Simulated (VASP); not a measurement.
# MgO (Fm-3m) in VASP: single point with PBEsol

Aim: the single point of MgO with PBEsol.

Everything below comes from runs of VASP 6.6.1. Logs are shortened: lines on timing, memory, paths and dates and some standing lists are left out, and cuts for length are marked.

**1. The cell of the first run**

The structure is cubic, space group Fm-3m (No. 225). The conventional cell has a = 4.270 Å, b = 4.270 Å, c = 4.270 Å, α = 90.00°, β = 90.00°, γ = 90.00°. Mg (site symmetry m-3m) has 6 O at 2.14 Å within 2.8 Å. O (site symmetry m-3m) has 6 Mg at 2.14 Å within 2.8 Å.

**2. Single point, PBEsol**

Contents of INCAR:

```
ALGO     = Normal         # electronic algorithm
EDIFF    = 1E-6           # SCF threshold, eV
ENCUT    = 600            # plane-wave cutoff, eV
GGA      = PS             # functional
GGA_COMPAT= F            
ISIF     = 2              # what is computed and relaxed
ISMEAR   = 0              # smearing method
LASPH    = T              # aspherical terms in the spheres
LCHARG   = F              # write CHGCAR
LREAL    = F              # projectors in reciprocal space
LWAVE    = F              # write WAVECAR
NBANDS   = 11             # bands
NELM     = 120            # most SCF steps
PREC     = Accurate       # precision mode
SIGMA    = 0.1            # smearing width, eV
```

Contents of KPOINTS:

```
k-points
0
Gamma
  8 8 8
```

Contents of POSCAR:

```
MgO
1.0
    0.0000000000      2.1351500000      2.1351500000
    2.1351500000      0.0000000000      2.1351500000
    2.1351500000      2.1351500000      0.0000000000
Mg O
1 1
Direct
    0.0000000000      0.0000000000      0.0000000000
    0.5000000000      0.5000000000      0.5000000000
```

Potentials or basis: VASP PAW PBE potentials, release 64 (Mg, O).

Command:

```console
$ cat potpaw_PBE.64/Mg/POTCAR potpaw_PBE.64/O/POTCAR > POTCAR
$ mpirun -np 1 vasp_std > vasp.out
```

OUTCAR:

```text
EDIFF = 1E-6
   ENCUT = 600
   GGA = PS
   ISIF = 2
   ISMEAR = 0
   LASPH = T
   LREAL = F
   NELM = 120
   PREC = Accurate

 ion  position               nearest neighbor table
   1  0.000  0.000  0.000-   2 2.14   2 2.14   2 2.14   2 2.14   2 2.14   2 2.14
   2  0.500  0.500  0.500-   1 2.14   1 2.14   1 2.14   1 2.14   1 2.14   1 2.14

  LATTYP: Found a face centered cubic cell.
 ALAT       =     4.2703000000

  Lattice vectors:

 A1 = (   0.0000000000,   2.1351500000,   2.1351500000)
 A2 = (   2.1351500000,   0.0000000000,   2.1351500000)
 A3 = (   2.1351500000,   2.1351500000,   0.0000000000)

Analysis of symmetry for initial positions (statically):
=====================================================================
 Subroutine PRICEL returns:
 Original cell was already a primitive cell.

 Routine SETGRP: Setting up the symmetry group for a
 face centered cubic supercell.

 Subroutine GETGRP returns: Found 48 space group operations
 (whereof 48 operations were pure point group operations)
 out of a pool of 48 trial point group operations.

The static configuration has the point symmetry O_h .

Analysis of symmetry for dynamics (positions and initial velocities):
=====================================================================
 Subroutine PRICEL returns:
 Original cell was already a primitive cell.

 Routine SETGRP: Setting up the symmetry group for a
 face centered cubic supercell.

 Subroutine GETGRP returns: Found 48 space group operations
 (whereof 48 operations were pure point group operations)
 out of a pool of 48 trial point group operations.

The dynamic configuration has the point symmetry O_h .

 Subroutine INISYM returns: Found 48 space group operations
 (whereof 48 operations are pure point group operations),
 and found     1 'primitive' translations

----------------------------------------------------------------------------------------

                                     Primitive cell

  volume of cell :      19.4677

  direct lattice vectors                    reciprocal lattice vectors
     0.000000000  2.135150000  2.135150000    -0.234175585  0.234175585  0.234175585
     2.135150000  0.000000000  2.135150000     0.234175585 -0.234175585  0.234175585
     2.135150000  2.135150000  0.000000000     0.234175585  0.234175585 -0.234175585

  length of vectors
     3.019558088  3.019558088  3.019558088     0.405604011  0.405604011  0.405604011

  position of ions in fractional coordinates (direct lattice)
     0.000000000  0.000000000  0.000000000
     0.500000000  0.500000000  0.500000000

  ion indices of the primitive-cell ions
   primitive index   ion index
                 1           1
                 2           2

----------------------------------------------------------------------------------------

 KPOINTS: k-points

Automatic generation of k-mesh.
 Grid dimensions read from file:
 generate k-points for:    8    8    8

 Generating k-lattice:

  Cartesian coordinates                     Fractional coordinates (reciprocal lattice)
    -0.029271948  0.029271948  0.029271948     0.125000000  0.000000000  0.000000000
     0.029271948 -0.029271948  0.029271948     0.000000000  0.125000000  0.000000000
     0.029271948  0.029271948 -0.029271948     0.000000000  0.000000000  0.125000000

  Length of vectors
     0.050700501  0.050700501  0.050700501

  Shift w.r.t. Gamma in fractional coordinates (k-lattice)
     0.000000000  0.000000000  0.000000000

 Subroutine IBZKPT returns following result:
 ===========================================

 Found     29 irreducible k-points:

 Following reciprocal coordinates:
            Coordinates               Weight
  0.000000  0.000000  0.000000      1.000000
  0.125000  0.000000  0.000000      8.000000
  0.250000  0.000000  0.000000      8.000000
  0.375000  0.000000  0.000000      8.000000
  0.500000  0.000000  0.000000      4.000000
  0.125000  0.125000  0.000000      6.000000
[... 16 lines left out ...]
  0.500000  0.250000  0.125000     48.000000
 -0.375000  0.250000  0.125000     24.000000
 [... further k-points ...]
   k-points           NKPTS =     29   k-points in BZ     NKDIM =     29   number of bands    NBANDS=     11
   number of dos      NEDOS =    301   number of ions     NIONS =      2
   total plane-waves  NPLWV =  13824
   dimension x,y,z NGX =    24 NGY =   24 NGZ =   24
   dimension x,y,z NGXF=    48 NGYF=   48 NGZF=   48
   ions per type =               1   1
   NGX,Y,Z   is equivalent  to a cutoff of  13.21, 13.21, 13.21 a.u.
   NGXF,Y,Z  is equivalent  to a cutoff of  26.43, 26.43, 26.43 a.u.
 SYSTEM =  unknown system
   PREC   = accura    normal or accurate (medium, high low for compatibility)
   ISTART =      0    job   : 0-new  1-cont  2-samecut
   ICHARG =      2    charge: 1-file 2-atom 10-const
   ISPIN  =      1    spin polarized calculation?
   LNONCOLLINEAR =      F non collinear calculations
   LSORBIT =      F    spin-orbit coupling
   LASPH  =      T    aspherical Exc in radial PAW
   ENCUT  =  600.0 eV  44.10 Ry    6.64 a.u.   6.03  6.03  6.03*2*pi/ulx,y,z
   NELM   =    120;   NELMIN=  2; NELMDL= -5     # of ELM steps
   EDIFF  = 0.1E-05   stopping-criterion for ELM
   LREAL  =      F    real-space projection
   EDIFFG = 0.1E-04   stopping-criterion for IOM
   NSW    =      0    number of steps for IOM
   IBRION =     -1    ionic relax: 0-MD 1-quasi-New 2-CG
   NFREE  =      0    steps in history (QN), initial steepest desc. (CG)
   ISIF   =      2    stress and relaxation
   ISYM   =      2    0-nonsym 1-usesym 2-fastsym
   POTIM  = 0.5000    time-step for ionic-motion
   TEBEG  =    0.0;   TEEND  =   0.0 temperature during run
   PSTRESS=    0.0 pullay stress
   NELECT =       8.0000    total number of electrons
   NUPDOWN=      -1.0000    fix difference up-down
   EMIN   =  10.00;   EMAX   =-10.00  energy-range for DOS
   EFERMI =   0.00;   METHOD = LEGACY
   ISMEAR =     0;   SIGMA  =   0.10  broadening in eV -4-tet -1-fermi 0-gaus
   EFERMI_NEDOS =   21; number of points for ismear=-14 and -15
   IALGO  =     38    algorithm
   IMIX   =      4    mixing-type and parameters
     AMIX     =   0.40;   BMIX     =  1.00
     AMIX_MAG =   1.60;   BMIX_MAG =  1.00
  volume/ion in A,a.u.               =       9.73        65.69
  Fermi-wavevector in a.u.,A,eV,Ry     =   1.217119  2.300022 20.155386  1.481379
  Thomas-Fermi vector in A             =   2.352450
   LORBIT       =      0    0 simple, 1 ext, 2 COOP (PROOUT), +10 PAW based schemes
   GGA     = PS    functional components
   LHFCALC =     F    Hartree Fock is set to
   AEXX    =    0.0000 exact exchange contribution
   IVDW    =     0    specifies the selected vdW correction
   LEPSILON=     F    determine dielectric tensor
   LRPA    =     F    only Hartree local field effects (RPA)
 non-spin polarized calculation
 Gauss-broadening in eV      SIGMA  =   0.10
  energy-cutoff  :      600.00
  volume of cell :       19.47
 maximum number of plane-waves:       660
   NGX = 13   NGY = 13   NGZ = 13

 number of electron       8.0000002 magnetization

 Free energy of the ion-electron system (eV)
  ---------------------------------------------------
  ext. energy  EPLUGINS =         0.00000000
  ---------------------------------------------------
  free energy    TOTEN  =       -12.49950202 eV

  energy without entropy =      -12.49950202  energy(sigma->0) =      -12.49950202

 E-fermi :   3.2696     XC(G=0): -11.1124

 val. band max:        2.7632737695   @ k =   0.0000   0.0000   0.0000
 cond. band min:       7.0114659085   @ k =   0.0000   0.0000   0.0000
 fundamental gap:      4.2481921390
 Fermi energy:         3.2696173902

 k-point     1 :       0.0000    0.0000    0.0000
  band No.  band energies     occupation
      1     -14.2335      2.00000
      2       2.7633      2.00000
      3       2.7633      2.00000
      4       2.7633      2.00000
      5       7.0115      0.00000
      6      18.1684      0.00000
      7      18.1684      0.00000
      8      18.1684      0.00000
      9      21.9033      0.00000
     10      23.7400      0.00000
     11      23.7400      0.00000

 k-point     2 :       0.1250    0.0000    0.0000
  band No.  band energies     occupation
      1     -14.0789      2.00000
      2       1.8071      2.00000
      3       2.6659      2.00000
      4       2.6659      2.00000
      5       7.9378      0.00000
      6      16.4892      0.00000
      7      18.5049      0.00000
      8      18.5049      0.00000
      9      22.7075      0.00000
     10      22.7075      0.00000
     11      23.9619      0.00000

 k-point     3 :       0.2500    0.0000    0.0000
  band No.  band energies     occupation
      1     -13.6779      2.00000
      2       0.1447      2.00000
      3       2.4412      2.00000
      4       2.4412      2.00000
      5       9.3869      0.00000
      6      14.9185      0.00000
      7      18.9298      0.00000
      8      18.9298      0.00000
      9      22.3144      0.00000
     10      22.3144      0.00000
     11      23.9615      0.00000

 k-point     4 :       0.3750    0.0000    0.0000
  band No.  band energies     occupation
      1     -13.2278      2.00000
      2      -1.2108      2.00000
      3       2.2296      2.00000
      4       2.2296      2.00000
      5      10.1374      0.00000
      6      14.6318      0.00000
      7      18.7056      0.00000
      8      18.7056      0.00000
      9      23.2119      0.00000
     10      23.5884      0.00000
     11      23.5884      0.00000
[... 239 lines left out ...]
 k-point    22 :       0.3750    0.2500    0.1250
  band No.  band energies     occupation
      1     -13.3903      2.00000
      2      -0.1975      2.00000
      3       1.6473      2.00000
      4       2.1755      2.00000
      5      10.7635      0.00000
      6      13.9038      0.00000
      7      17.2735      0.00000
      8      19.7021      0.00000
      9      20.3420      0.00000
     10      24.5819      0.00000
     11      27.7549      0.00000

 k-point    23 :       0.5000    0.2500    0.1250
  band No.  band energies     occupation
      1     -13.0355      2.00000
      2      -0.8566      2.00000
      3       1.0882      2.00000
      4       1.9324      2.00000
      5      11.7949      0.00000
      6      13.9888      0.00000
      7      16.1284      0.00000
      8      19.2859      0.00000
      9      21.8510      0.00000
     10      24.4936      0.00000
     11      27.9858      0.00000

 k-point    24 :      -0.3750    0.2500    0.1250
  band No.  band energies     occupation
      1     -12.8783      2.00000
      2      -1.1348      2.00000
      3       0.8863      2.00000
      4       1.8165      2.00000
      5      12.0090      0.00000
      6      14.4515      0.00000
      7      15.7168      0.00000
      8      19.0403      0.00000
      9      22.6631      0.00000
     10      24.1464      0.00000
     11      28.1367      0.00000

 [... further k-points ...]

------------------------ aborting loop because EDIFF is reached ----------------------------------------

  FORCE on cell =-STRESS in cart. coord.  units (eV):
  Direction    XX          YY          ZZ          XY          YZ          ZX
  --------------------------------------------------------------------------------------
  -------------------------------------------------------------------------------------
  Total       -0.7926703     -0.7926703     -0.7926703      0.0000000      0.0000000      0.0000000
  in kB      -65.2361032    -65.2361032    -65.2361032      0.0000000      0.0000000      0.0000000
  external PRESSURE =     -65.2361032 kB  Pullay stress =       0.0000000 kB

 VOLUME and BASIS-vectors are now :
 -----------------------------------------------------------------------------
  energy-cutoff  :      600.00
  volume of cell :       19.47
      direct lattice vectors                 reciprocal lattice vectors
     0.000000000  2.135150000  2.135150000    -0.234175585  0.234175585  0.234175585
     2.135150000  0.000000000  2.135150000     0.234175585 -0.234175585  0.234175585
     2.135150000  2.135150000  0.000000000     0.234175585  0.234175585 -0.234175585

 POSITION                                       TOTAL-FORCE (eV/Angst)
 -----------------------------------------------------------------------------------
      0.00000      0.00000      0.00000        -0.000000     -0.000000      0.000000
      2.13515      2.13515      2.13515         0.000000      0.000000      0.000000
 -----------------------------------------------------------------------------------
    total drift:                               -0.000000     -0.000000      0.000000

  FREE ENERGIE OF THE ION-ELECTRON SYSTEM (eV)
  ---------------------------------------------------
  free  energy   TOTEN  =       -12.4995020240 eV

  energy  without entropy=      -12.4995020240  energy(sigma->0) =      -12.49950202
```

Wall time 6.5 s (1 thread of Intel Xeon (Emerald Rapids), shared host); peak memory 0.14 GiB.

What came out:

```yaml
Free_energy: -12.4995 eV
Pressure: -6.5 GPa
Band_gap_on_the_k_mesh: 4.25 eV
```

Caveat: the cell stands under tension; the PAW data sets were made with another functional, which shifts forces and pressure a little. A hybrid or GW would open this gap; PBEsol tends to underestimate it.
